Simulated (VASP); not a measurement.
# SiO2 (Cristobalite) (P2_12_12_1) in VASP: electric field gradients with PBE

Aim: the electric field gradients of SiO2 (Cristobalite) with PBE.

All numbers are computed with VASP 6.6.1; they aren't measurements. Logs are shortened: lines on timing, memory, paths and dates and some standing lists are left out, and cuts for length are marked.

## (1) The cell of the first run

It takes space group P2_12_12_1 (No. 19, orthorhombic). Conventional cell: a = 7.090 Å, b = 7.220 Å, c = 7.300 Å, α = 90.00°, β = 90.00°, γ = 90.00°. Within 2.1 Å of Si (site symmetry 1) lie 4 O at 1.55 to 1.70 Å. Within 2.1 Å of Si (site symmetry 1) lie 4 O at 1.58 to 1.66 Å. Within 2.1 Å of O (site symmetry 1) lie 2 Si at 1.58 to 1.70 Å. O (site symmetry 1) has 2 Si at 1.55 to 1.66 Å within 2.1 Å. Within 2.1 Å of O (site symmetry 1) lie 2 Si at 1.58 to 1.61 Å. Within 2.1 Å of O (site symmetry 1) lie 2 Si at 1.57 to 1.61 Å.

## (2) Electric field gradients, PBE

INCAR

```
PREC = Accurate
ENCUT = 520
EDIFF = 1E-8
ISMEAR = -1
SIGMA = 0.02
LREAL = F
LASPH = T
NELM = 120
ALGO = Normal
ISIF = 2
LWAVE = F
LCHARG = F
GGA = PE
LEFG = T
NBANDS = 82
GGA_COMPAT = F
```

KPOINTS

```
regular mesh
0
Gamma
  3 3 3
```

POSCAR

```
SiO2
1.0
    7.0900000000      0.0000000000      0.0000000000
    0.0000000000      7.2200000000      0.0000000000
    0.0000000000      0.0000000000      7.3000000000
Si O
8 16
Direct
    0.4750000000      0.4730000000      0.4680000000
    0.0250000000      0.5270000000      0.9680000000
    0.5250000000      0.9730000000      0.0320000000
    0.9750000000      0.0270000000      0.5320000000
    0.7280000000      0.7410000000      0.7340000000
    0.7720000000      0.2590000000      0.2340000000
    0.2720000000      0.2410000000      0.7660000000
    0.2280000000      0.7590000000      0.2660000000
    0.6010000000      0.6250000000      0.5980000000
    0.8990000000      0.3750000000      0.0980000000
    0.3990000000      0.1250000000      0.9020000000
    0.1010000000      0.8750000000      0.4020000000
    0.0930000000      0.1150000000      0.6890000000
    0.4070000000      0.8850000000      0.1890000000
    0.9070000000      0.6150000000      0.8110000000
    0.5930000000      0.3850000000      0.3110000000
    0.1040000000      0.6850000000      0.0960000000
    0.3960000000      0.3150000000      0.5960000000
    0.8960000000      0.1850000000      0.4040000000
    0.6040000000      0.8150000000      0.9040000000
    0.6900000000      0.0800000000      0.1290000000
    0.8100000000      0.9200000000      0.6290000000
    0.3100000000      0.5800000000      0.3710000000
    0.1900000000      0.4200000000      0.8710000000
```

Potentials or basis: VASP PAW PBE potentials, release 64 (Si, O).

The run is started by

```bash
cat potpaw_PBE.64/Si/POTCAR potpaw_PBE.64/O/POTCAR > POTCAR
mpirun -np 1 vasp_std > vasp.out
```

OUTCAR:

```text
PREC = Accurate
   ENCUT = 520
   EDIFF = 1E-8
   ISMEAR = -1
   LREAL = F
   LASPH = T
   NELM = 120
   ISIF = 2
   GGA = PE

 ion  position               nearest neighbor table
   1  0.475  0.473  0.468-  16 1.55  23 1.57  18 1.58   9 1.70   8 3.08   7 3.10   6 3.12
   2  0.025  0.527  0.968-  15 1.55  24 1.57  17 1.58  10 1.70   7 3.08   8 3.10   5 3.12
   3  0.525  0.973  0.032-  14 1.55  21 1.57  20 1.58  11 1.70   6 3.08   5 3.10   8 3.12
   4  0.975  0.027  0.532-  13 1.55  22 1.57  19 1.58  12 1.70   5 3.08   6 3.10   7 3.12
   5  0.728  0.741  0.734-   9 1.58  22 1.61  20 1.61  15 1.66   4 3.08   3 3.10   2 3.12
   6  0.772  0.259  0.234-  10 1.58  21 1.61  19 1.61  16 1.66   3 3.08   4 3.10   1 3.12
   7  0.272  0.241  0.766-  11 1.58  24 1.61  18 1.61  13 1.66   2 3.08   1 3.10   4 3.12
   8  0.228  0.759  0.266-  12 1.58  23 1.61  17 1.61  14 1.66   1 3.08   2 3.10   3 3.12
   9  0.601  0.625  0.598-   5 1.58   1 1.70
  10  0.899  0.375  0.098-   6 1.58   2 1.70
  11  0.399  0.125  0.902-   7 1.58   3 1.70
  12  0.101  0.875  0.402-   8 1.58   4 1.70
  13  0.093  0.115  0.689-   4 1.55   7 1.66
  14  0.407  0.885  0.189-   3 1.55   8 1.66
[... 8 lines left out ...]
  23  0.310  0.580  0.371-   1 1.57   8 1.61
  24  0.190  0.420  0.871-   2 1.57   7 1.61

  LATTYP: Found a simple orthorhombic cell.
 ALAT       =     7.0900000000
 B/A-ratio  =     1.0183356841
 C/A-ratio  =     1.0296191819

  Lattice vectors:

 A1 = (   7.0900000000,   0.0000000000,   0.0000000000)
 A2 = (   0.0000000000,   7.2200000000,   0.0000000000)
 A3 = (   0.0000000000,   0.0000000000,   7.3000000000)

Analysis of symmetry for initial positions (statically):
=====================================================================
 Subroutine PRICEL returns:
 Original cell was already a primitive cell.

 Routine SETGRP: Setting up the symmetry group for a
 simple orthorhombic supercell.

 Subroutine GETGRP returns: Found  4 space group operations
 (whereof  1 operations were pure point group operations)
 out of a pool of  8 trial point group operations.

The static configuration has the point symmetry C_1 .
 The point group associated with its full space group is D_2 .

Analysis of symmetry for dynamics (positions and initial velocities):
=====================================================================
 Subroutine PRICEL returns:
 Original cell was already a primitive cell.

 Routine SETGRP: Setting up the symmetry group for a
 simple orthorhombic supercell.

 Subroutine GETGRP returns: Found  4 space group operations
 (whereof  1 operations were pure point group operations)
 out of a pool of  8 trial point group operations.

The dynamic configuration has the point symmetry C_1 .
 The point group associated with its full space group is D_2 .

 Subroutine INISYM returns: Found  4 space group operations
 (whereof  1 operations are pure point group operations),
 and found     1 'primitive' translations

----------------------------------------------------------------------------------------

                                     Primitive cell

  volume of cell :     373.6855

  direct lattice vectors                    reciprocal lattice vectors
     7.090000000  0.000000000  0.000000000     0.141043724  0.000000000  0.000000000
     0.000000000  7.220000000  0.000000000     0.000000000  0.138504155  0.000000000
     0.000000000  0.000000000  7.300000000     0.000000000  0.000000000  0.136986301

  length of vectors
     7.090000000  7.220000000  7.300000000     0.141043724  0.138504155  0.136986301

  position of ions in fractional coordinates (direct lattice)
     0.475000000  0.473000000  0.468000000
     0.025000000  0.527000000  0.968000000
     0.525000000  0.973000000  0.032000000
     0.975000000  0.027000000  0.532000000
     0.728000000  0.741000000  0.734000000
     0.772000000  0.259000000  0.234000000
[... 16 lines left out ...]
     0.310000000  0.580000000  0.371000000
     0.190000000  0.420000000  0.871000000

  ion indices of the primitive-cell ions
   primitive index   ion index
                 1           1
                 2           2
                 3           3
                 4           4
                 5           5
                 6           6
[... 82 lines left out ...]
   TEBEG  =    0.0;   TEEND  =   0.0 temperature during run
   PSTRESS=    0.0 pullay stress
   NELECT =     128.0000    total number of electrons
   NUPDOWN=      -1.0000    fix difference up-down
   EMIN   =  10.00;   EMAX   =-10.00  energy-range for DOS
   EFERMI =   0.00;   METHOD = LEGACY
   ISMEAR =    -1;   SIGMA  =   0.02  broadening in eV -4-tet -1-fermi 0-gaus
   EFERMI_NEDOS =   21; number of points for ismear=-14 and -15
   IALGO  =     38    algorithm
   IMIX   =      4    mixing-type and parameters
     AMIX     =   0.40;   BMIX     =  1.00
     AMIX_MAG =   1.60;   BMIX_MAG =  1.00
  volume/ion in A,a.u.               =      15.57       105.07
  Fermi-wavevector in a.u.,A,eV,Ry     =   1.145450  2.164586 17.851595  1.312055
  Thomas-Fermi vector in A             =   2.282138
   LORBIT       =      0    0 simple, 1 ext, 2 COOP (PROOUT), +10 PAW based schemes
   GGA     = PE    functional components
   LHFCALC =     F    Hartree Fock is set to
   AEXX    =    0.0000 exact exchange contribution
   IVDW    =     0    specifies the selected vdW correction
   LEPSILON=     F    determine dielectric tensor
   LRPA    =     F    only Hartree local field effects (RPA)
 non-spin polarized calculation
  energy-cutoff  :      520.00
  volume of cell :      373.69
 maximum number of plane-waves:     10081
 NGX is ok and might be reduce to    54
   NGX = 27   NGY = 27   NGZ = 27

 number of electron     128.0000023 magnetization

 Free energy of the ion-electron system (eV)
  ---------------------------------------------------
  ext. energy  EPLUGINS =         0.00000000
  ---------------------------------------------------
  free energy    TOTEN  =      -188.57799913 eV

  energy without entropy =     -188.57799913  energy(sigma->0) =     -188.57799913

 E-fermi :   0.0360     XC(G=0):  -7.9410

 val. band max:       -0.4724865279   @ k =   0.0000   0.0000   0.0000
 cond. band min:       5.1681785293   @ k =   0.0000   0.0000   0.0000
 fundamental gap:      5.6406650571
 Fermi energy:         0.0360417039

 k-point     1 :       0.0000    0.0000    0.0000
  band No.  band energies     occupation
      1     -19.8912      2.00000
      2     -19.1763      2.00000
      3     -19.1316      2.00000
      4     -19.1180      2.00000
      5     -18.9058      2.00000
      6     -18.8919      2.00000
[... 621 lines left out ...]
     75       8.8671      0.00000
     76       9.1855      0.00000
 [bands above 76 left out]

------------------------ aborting loop because EDIFF is reached ----------------------------------------

  FORCE on cell =-STRESS in cart. coord.  units (eV):
  Direction    XX          YY          ZZ          XY          YZ          ZX
  --------------------------------------------------------------------------------------
  -------------------------------------------------------------------------------------
  Total       12.8873509      9.5573883     14.5561040      0.0000000      0.0000000      0.0000000
  in kB       55.2545368     40.9773172     62.4093184      0.0000000      0.0000000      0.0000000
  external PRESSURE =      52.8803908 kB  Pullay stress =       0.0000000 kB

 VOLUME and BASIS-vectors are now :
 -----------------------------------------------------------------------------
  energy-cutoff  :      520.00
  volume of cell :      373.69
      direct lattice vectors                 reciprocal lattice vectors
     7.090000000  0.000000000  0.000000000     0.141043724  0.000000000  0.000000000
     0.000000000  7.220000000  0.000000000     0.000000000  0.138504155  0.000000000
     0.000000000  0.000000000  7.300000000     0.000000000  0.000000000  0.136986301

 POSITION                                       TOTAL-FORCE (eV/Angst)
 -----------------------------------------------------------------------------------
      3.36775      3.41506      3.41640         1.265769      2.068326      2.243859
      0.17725      3.80494      7.06640        -1.265769     -2.068326      2.243859
      3.72225      7.02506      0.23360        -1.265769      2.068326     -2.243859
      6.91275      0.19494      3.88360         1.265769     -2.068326     -2.243859
      5.16152      5.35002      5.35820         0.930837     -0.302141      0.477379
      5.47348      1.86998      1.70820        -0.930837      0.302141      0.477379
[... 16 lines left out ...]
      2.19790      4.18760      2.70830        -1.254430      0.803913     -0.337807
      1.34710      3.03240      6.35830         1.254430     -0.803913     -0.337807
 -----------------------------------------------------------------------------------
    total drift:                                0.000000      0.000000      0.000000

  FREE ENERGIE OF THE ION-ELECTRON SYSTEM (eV)
  ---------------------------------------------------
  free  energy   TOTEN  =      -188.5779991283 eV

  energy  without entropy=     -188.5779991283  energy(sigma->0) =     -188.57799913

 Electric field gradients (V/A^2)
---------------------------------------------------------------------
 ion       V_xx      V_yy      V_zz      V_xy      V_xz      V_yz
---------------------------------------------------------------------
   1       3.586     4.672    -8.258    21.632    17.384    15.153
   2       3.586     4.672    -8.258    21.632   -17.384   -15.153
   3       3.586     4.672    -8.258   -21.632    17.384   -15.153
   4       3.586     4.672    -8.258   -21.632   -17.384    15.153
   5       4.884    -0.667    -4.217   -11.245    -2.711    -9.515
   6       4.884    -0.667    -4.217   -11.245     2.711     9.515
[... 16 lines left out ...]
  23      -1.790    18.518   -16.728   -39.886    39.858   -46.857
  24      -1.790    18.518   -16.728   -39.886   -39.858    46.857
---------------------------------------------------------------------

 Electric field gradients after diagonalization (V/A^2)
 (convention: |V_zz| > |V_xx| > |V_yy|)
----------------------------------------------------------------------
 ion       V_xx      V_yy      V_zz     asymmetry (V_yy - V_xx)/ V_zz
----------------------------------------------------------------------
   1     -20.712   -16.652    37.364       0.109
   2     -20.712   -16.652    37.364       0.109
   3     -20.712   -16.652    37.364       0.109
   4     -20.712   -16.652    37.364       0.109
   5      14.600     1.947   -16.547       0.765
   6      14.600     1.947   -16.547       0.765
[... 16 lines left out ...]
  23     -53.678   -32.550    86.228       0.245
  24     -53.678   -32.550    86.228       0.245
----------------------------------------------------------------------

           NMR quadrupolar parameters

 Cq : quadrupolar parameter    Cq=e*Q*V_zz/h
 eta: asymmetry parameters     (V_yy - V_xx)/ V_zz
 Q  : nuclear electric quadrupole moment in mb (millibarn)
----------------------------------------------------------------------
 ion       Cq(MHz)       eta       Q (mb)
----------------------------------------------------------------------
   1       0.090       0.109       1.000
   2       0.090       0.109       1.000
   3       0.090       0.109       1.000
   4       0.090       0.109       1.000
   5      -0.040       0.765       1.000
   6      -0.040       0.765       1.000
[... 16 lines left out ...]
  23       0.208       0.245       1.000
  24       0.208       0.245       1.000
----------------------------------------------------------------------
```

It took 7.4 min on 1 thread of Intel Xeon 6975P-C, shared host; peak memory 0.49 GiB.

Results:

```yaml
Free_energy: -188.5780 eV
Pressure: 5.3 GPa
Largest_force: 3.448 eV/Å
Band_gap_on_the_k_mesh: 5.64 eV, direct
```

Forces in eV/Å, atoms in the order of the input:
```
Si   1.266  2.068  2.244
Si  -1.266 -2.068  2.244
Si  -1.266  2.068 -2.244
Si   1.266 -2.068 -2.244
Si   0.931 -0.302  0.477
Si  -0.931  0.302  0.477
Si  -0.931 -0.302 -0.477
Si   0.931  0.302 -0.477
O   -1.276 -1.702 -1.508
O    1.276  1.702 -1.508
O    1.276 -1.702  1.508
O   -1.276  1.702  1.508
O    2.466  1.410  1.954
O   -2.466 -1.410  1.954
O   -2.466  1.410 -1.954
O    2.466 -1.410 -1.954
O    0.333  1.095  0.644
O   -0.333 -1.095  0.644
O   -0.333  1.095 -0.644
O    0.333 -1.095 -0.644
O    1.254  0.804  0.338
O   -1.254 -0.804  0.338
O   -1.254  0.804 -0.338
O    1.254 -0.804 -0.338
```

Stress tensor (GPa, compression positive):
```
5.53 0.00 0.00
0.00 4.10 0.00
0.00 0.00 6.24
```

Levels at points of the mesh, in eV from the valence-band top:
```
           k point  band 61  band 62  band 63  band 64  band 65  band 66  band 67  band 68
(0.00, 0.00, 0.00)    -0.41    -0.08    -0.01     0.00     5.64     8.52     8.53     8.57
```

Electric field gradients, principal values (V/Å²):
```csv
atom,least,middle,greatest (by size)
1 Si,-16.652,-20.712,37.364
2 Si,-16.652,-20.712,37.364
3 Si,-16.652,-20.712,37.364
4 Si,-16.652,-20.712,37.364
5 Si,1.947,14.600,-16.547
6 Si,1.947,14.600,-16.547
7 Si,1.947,14.600,-16.547
8 Si,1.947,14.600,-16.547
9 O,-49.984,-53.618,103.602
10 O,-49.984,-53.618,103.602
11 O,-49.984,-53.618,103.602
12 O,-49.984,-53.618,103.602
13 O,-36.871,-51.227,88.098
14 O,-36.871,-51.227,88.098
15 O,-36.871,-51.227,88.098
16 O,-36.871,-51.227,88.098
17 O,-41.720,-47.133,88.854
18 O,-41.720,-47.133,88.854
19 O,-41.720,-47.133,88.854
20 O,-41.720,-47.133,88.854
21 O,-32.550,-53.678,86.228
22 O,-32.550,-53.678,86.228
23 O,-32.550,-53.678,86.228
24 O,-32.550,-53.678,86.228
```

Caveat: without QUAD_EFG the Cq values of the log hold for a quadrupole moment of 1 mb, not for the nuclei; forces of over 1 eV/Å act on the atoms, so gaps and moduli don't describe the material at rest. PBE gaps usually lie below the measured ones, often by a third to a half.
